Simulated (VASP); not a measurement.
Write the native input for VASP 6.6.1 that does the following.

```
Task                   : relaxation of cell and atoms
Functional             : PBE
Potentials or basis    : VASP PAW PBE potentials, release 64 (Sc_sv, Ge_d, H)
Cutoff                 : 600 eV
k mesh                 : 12 × 12 × 6
Occupations            : gaussian, width 0.1 eV
Spin                   : no spin polarisation
Dipole correction      : no
Further INCAR settings : ALGO = Normal; EDIFF = 1e-06; IBRION = 2; EDIFFG = -0.01; NSW = 100; ISIF = 3
```

The structure of ScGeH lies in POSCAR:

```
ScGeH
1.0
    3.8062233200      0.0000000000      0.0000000000
   -1.9031116600      3.2962860900      0.0000000000
    0.0000000000      0.0000000000      6.8511525400
Sc Ge H
2 2 2
Direct
    0.0000000000      0.0000000000      0.5000000000
    0.0000000000      0.0000000000      0.0000000000
    0.6666666700      0.3333333300      0.2500000000
    0.3333333300      0.6666666700      0.7500000000
    0.3333333300      0.6666666700      0.2500000000
    0.6666666700      0.3333333300      0.7500000000
```

The cell was generated, and may not be a known phase.

These files were run (other wordings do the same):

INCAR

```
SYSTEM = ScGeH
ALGO = Normal
EDIFF = 1E-6
EDIFFG = -0.01
ENCUT = 600
GGA = PE
IBRION = 2
ISIF = 3
ISMEAR = 0
LASPH = .TRUE.
LCHARG = .FALSE.
LREAL = .FALSE.
LWAVE = .FALSE.
NELM = 100
NSW = 100
PREC = Accurate
SIGMA = 0.1
```

KPOINTS

```
k-points
0
G
  12 12 6
  0 0 0
```

Potentials or basis: VASP PAW PBE potentials, release 64 (Sc_sv, Ge_d, H).

The run is started by

```console
$ cat potpaw_PBE.64/Sc_sv/POTCAR potpaw_PBE.64/Ge_d/POTCAR potpaw_PBE.64/H/POTCAR > POTCAR
$ mpirun -np 1 vasp_std > vasp.out
```

Results of the run:

```json
{
  "Relaxed volume": "14.47 Å³/atom",
  "Relaxed cell": "a = 3.759 Å, b = 3.759 Å, c = 7.096 Å, α = 90.00°, β = 90.00°, γ = 120.00°",
  "Space group after relaxing (to 0.1 Å)": "P6_3/mmc (No. 194)",
  "Energy gained by relaxing": "6.6 meV/atom",
  "Ionic steps": "7",
  "Pressure after relaxing": "0.0 GPa",
  "Band gap on the k mesh": "zero (bands 26 and 27 overlap by 1.34 eV)"
}
```

It took 8.4 min on 1 thread of Intel(R) Xeon(R) 6975P-C (Granite Rapids), on a shared host, peak memory 0.38 GiB.
